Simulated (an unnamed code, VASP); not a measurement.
## Si3Se2: VASP beside the unnamed code

```
Si Se
1.0
    -1.92000    1.92000    7.70000
     1.92000   -1.92000    7.70000
     1.92000    1.92000   -7.70000
Si Se
3 2
Direct
  0.41200 0.91200 0.50000
  0.08800 0.58800 0.50000
  0.00000 0.00000 0.00000
  0.32900 0.32900 0.00000
  0.67100 0.67100 0.00000
```

Alike in both runs: task relaxation of cell and atoms; functional PBE; k mesh 6 × 6 × 6; occupations gaussian, width 0.2 eV; no spin polarisation.

|  | VASP | unnamed code |
| --- | --- | --- |
| version | VASP 6.6.1 | unnamed code |
| potentials or method | VASP PAW PBE potentials, release 64 (Si, Se) | scalar-relativistic, plane waves, PAW |
| plane-wave cutoff (eV) | 600 | 420 |
| valence electrons in the cell | 24 | 44 |

```csv
,VASP,unnamed code,unnamed code less VASP
"gap on the k mesh at the Fermi level, each at its own relaxed structure (eV)",none,none,-
relaxed volume (Å³/atom),25.73,25.18,-0.551
relaxed length of the cell vector where the two differ most in proportion (Å),9.455,9.328,-0.1261
```

A gap of «none» marks a metal or a gap that the smearing closes. VASP's potentials hold 24 valence electrons a cell and the unnamed code's 44, so a difference there can come from the potentials and not from the codes.

The k mesh is coarse, so the values compare programs but aren't converged.

Cost of the runs:

|  | VASP | unnamed code |
| --- | --- | --- |
| wall time | not given | 120 s |
| run on | 1 core | 1 thread |
| processor | Intel Xeon 6975P-C (Granite Rapids) | Intel Xeon at 2.5 GHz (Skylake/Cascade Lake) |
| launch command | `mpirun -np 1 vasp_std > vasp.out` | `dft run input.yaml --threads 1 --pin off --max-ram 2560MiB --backend cpu --events-out ev --progress --plain --runs-dir out` |

Each time is that of a single run on a host shared with other jobs, which can slow it. The unnamed code's time covers its whole relaxation, of 6 steps. The unnamed code was a development build. These times show the scale of the cost.
